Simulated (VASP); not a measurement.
# Yb3InC (Pm-3m) in VASP: notebook, part 2 of 2

VASP 6.6.1. Earlier steps stand in the parts before.

## 3. Single point, PBE

INCAR reads:

```
PREC = Accurate ; ENCUT = 520
EDIFF = 1E-7 ; ISMEAR = 0
SIGMA = 0.1 ; LREAL = F
LASPH = T ; NELM = 80
ALGO = Normal ; ISIF = 2
LWAVE = F ; LCHARG = F
GGA = PE ; NBANDS = 52
```

KPOINTS reads:

```
regular mesh
0
Gamma
  5 5 5
```

POSCAR reads:

```
Yb3InC
1.0
    5.0632500000      0.0000000000      0.0000000000
    0.0000000000      5.0632500000      0.0000000000
    0.0000000000      0.0000000000      5.0632500000
Yb In C
3 1 1
Direct
    0.5000000000      0.0000000000      0.5000000000
    0.0000000000      0.5000000000      0.5000000000
    0.5000000000      0.5000000000      0.0000000000
    0.0000000000      0.0000000000      0.0000000000
    0.5000000000      0.5000000000      0.5000000000
```

Potentials or basis: VASP PAW PBE potentials, release 64 (Yb, In_d, C).

Launch:

```sh
cat potpaw_PBE.64/Yb/POTCAR potpaw_PBE.64/In_d/POTCAR potpaw_PBE.64/C/POTCAR > POTCAR
mpirun -np 1 vasp_std > vasp.out
```

OUTCAR:

```text
PREC = Accurate
   ENCUT = 520
   EDIFF = 1E-7
   ISMEAR = 0
   LREAL = F
   LASPH = T
   NELM = 80
   ISIF = 2
   GGA = PE

 ion  position               nearest neighbor table
   1  0.500  0.000  0.500-   5 2.53   5 2.53   4 3.58   2 3.58   3 3.58   4 3.58   2 3.58   3 3.58
                             3 3.58   3 3.58   2 3.58   4 3.58   4 3.58   2 3.58
   2  0.000  0.500  0.500-   5 2.53   5 2.53   4 3.58   1 3.58   3 3.58   4 3.58   1 3.58   4 3.58
                             4 3.58   1 3.58   3 3.58   3 3.58   3 3.58   1 3.58
[... 743 lines left out ...]
  -------------------------------------------------------------------------------------
  Total       -3.0350509     -3.0350509     -3.0350509      0.0000000      0.0000000      0.0000000
  in kB      -37.4617837    -37.4617837    -37.4617837      0.0000000      0.0000000      0.0000000
  external PRESSURE =     -37.4617837 kB  Pullay stress =       0.0000000 kB

 VOLUME and BASIS-vectors are now :
 -----------------------------------------------------------------------------
  energy-cutoff  :      520.00
  volume of cell :      129.80
      direct lattice vectors                 reciprocal lattice vectors
     5.063250000  0.000000000  0.000000000     0.197501605  0.000000000  0.000000000
     0.000000000  5.063250000  0.000000000     0.000000000  0.197501605  0.000000000
     0.000000000  0.000000000  5.063250000     0.000000000  0.000000000  0.197501605

 POSITION                                       TOTAL-FORCE (eV/Angst)
 -----------------------------------------------------------------------------------
      2.53163      0.00000      2.53163         0.000000      0.000000      0.000000
      0.00000      2.53163      2.53163         0.000000      0.000000      0.000000
      2.53163      2.53163      0.00000         0.000000      0.000000      0.000000
      0.00000      0.00000      0.00000         0.000000      0.000000      0.000000
      2.53163      2.53163      2.53163         0.000000      0.000000      0.000000
 -----------------------------------------------------------------------------------
    total drift:                               -0.000000     -0.000000     -0.000000

  FREE ENERGIE OF THE ION-ELECTRON SYSTEM (eV)
  ---------------------------------------------------
  free  energy   TOTEN  =       -23.3714816259 eV

  energy  without entropy=      -23.3087661173  energy(sigma->0) =      -23.34012387
```

stdout:

```text
POSCAR found type information on POSCAR YbInC
 POSCAR found :  3 types and       5 ions
 scaLAPACK will be used
 LDA part: xc-table for (Slater+PW92), standard interpolation
 POSCAR, INCAR and KPOINTS ok, starting setup
 FFT: planning ... GRIDC
 FFT: planning ... GRID_SOFT
 FFT: planning ... GRID
 WAVECAR not read
 entering main loop
```

Wall time 3.1 min (1 thread of Intel Xeon Platinum 8559C (Emerald Rapids), shared host); peak memory 0.29 GiB.

Results:

```
Free energy : -23.3715 eV
Pressure    : -3.7 GPa
```

Caveat: spin-orbit coupling is left out, which moves the levels of the heavy elements; without U or exact exchange the f levels are misplaced, which can close gaps and shift moments and volumes.

## 4. Single point, PBE

INCAR reads:

```
SYSTEM = Yb3InC
ALGO     = Normal         ! electronic algorithm
EDIFF    = 1E-6           ! SCF threshold, eV
ENCUT    = 520            ! plane-wave cutoff, eV
GGA      = PE             ! functional
ISIF     = 2              ! what is computed and relaxed
ISMEAR   = 0              ! smearing method
LASPH    = .TRUE.         ! aspherical terms in the spheres
LCHARG   = .FALSE.        ! write CHGCAR
LREAL    = .FALSE.        ! projectors in reciprocal space
LWAVE    = .FALSE.        ! write WAVECAR
NBANDS   = 52             ! bands
NELM     = 80             ! most SCF steps
PREC     = Accurate       ! precision mode
SIGMA    = 0.05           ! smearing width, eV
```

KPOINTS reads:

```
k-points
0
G
  5 5 5
  0 0 0
```

POSCAR is that of step 3.

Launch:

```sh
cat potpaw_PBE.64/Yb/POTCAR potpaw_PBE.64/In_d/POTCAR potpaw_PBE.64/C/POTCAR > POTCAR
mpirun -np 1 vasp_std > vasp.out
```

It took 2.5 min on 1 thread of Intel Xeon Platinum 8559C (Emerald Rapids), shared host; peak memory 0.28 GiB.

It converged, with:

```yaml
Free_energy: -23.3482 eV
Pressure: -4.0 GPa
```

Levels at points of the mesh, in eV from the Fermi level:
| k point | band 40 | band 41 | band 42 | band 43 | band 44 | band 45 | band 46 | band 47 | band 48 | band 49 |
| --- | --- | --- | --- | --- | --- | --- | --- | --- | --- | --- |
| (0.00, 0.00, 0.00) | -0.27 | 0.09 | 0.09 | 0.09 | 0.13 | 0.13 | 1.18 | 1.18 | 1.18 | 2.05 |

Caveat: spin-orbit coupling is left out, which moves the levels of the heavy elements; without U or exact exchange the f levels are misplaced, which can close gaps and shift moments and volumes. Spin polarisation is off, so any magnetic state and its effect on volume and gap are missing.

## 5. Single point, PBE

INCAR reads:

```
  ALGO = Normal
  EDIFF = 1E-6
  ENCUT = 520
  GGA = PE
  ISIF = 2
  ISMEAR = 0
  LASPH = T
  LCHARG = T
  LELF = T
  LREAL = F
  LVHAR = T
  LWAVE = F
  NBANDS = 52
  NELM = 100
  PREC = Accurate
  SIGMA = 0.025
```

KPOINTS reads:

```
k-points
0
Gamma
  5 5 5
```

POSCAR is that of step 4.

Launch:

```sh
cat potpaw_PBE.64/Yb/POTCAR potpaw_PBE.64/In_d/POTCAR potpaw_PBE.64/C/POTCAR > POTCAR
mpirun -np 1 vasp_std > vasp.out
```

Wall time 3.3 min (1 thread of Intel Xeon Platinum 8559C (Emerald Rapids), shared host); peak memory 0.29 GiB.

The run converged. Its results:

| Quantity | Value |
| --- | --- |
| Free energy | -23.3426 eV |
| Pressure | -4.5 GPa |

Levels at points of the mesh, in eV from the Fermi level:
| k point | band 40 | band 41 | band 42 | band 43 | band 44 | band 45 | band 46 | band 47 | band 48 | band 49 |
| --- | --- | --- | --- | --- | --- | --- | --- | --- | --- | --- |
| (0.00, 0.00, 0.00) | -0.26 | 0.09 | 0.09 | 0.09 | 0.14 | 0.14 | 1.19 | 1.19 | 1.19 | 2.06 |

Caveat: spin-orbit coupling is left out, which moves the levels of the heavy elements; without U or exact exchange the f levels are misplaced, which can close gaps and shift moments and volumes. Spin polarisation is off, so any magnetic state and its effect on volume and gap are missing.

## 6. Summary

| smearing | gap on the mesh (eV) | pressure (GPa) |
| --- | --- | --- |
| gaussian 0.15 eV | none | -3.9 |
| gaussian 0.1 eV | none | -3.7 |
| gaussian 0.05 eV | none | -4.0 |
| gaussian 0.025 eV | none | -4.5 |

Alike in all rows: task single point; level PBE; potentials or basis VASP PAW PBE potentials, release 64 (Yb, In_d, C); no spin polarisation; cell as given; k mesh 5 × 5 × 5; cutoff (eV) 520.

Every run on the cell as given and a fine mesh finds a metal.

Caveats: spin-orbit coupling is left out, which moves the levels of the heavy elements; without U or exact exchange the f levels are misplaced, which can close gaps and shift moments and volumes.

Total energies depend on the potentials used, so only differences within one code and one set of settings carry meaning.
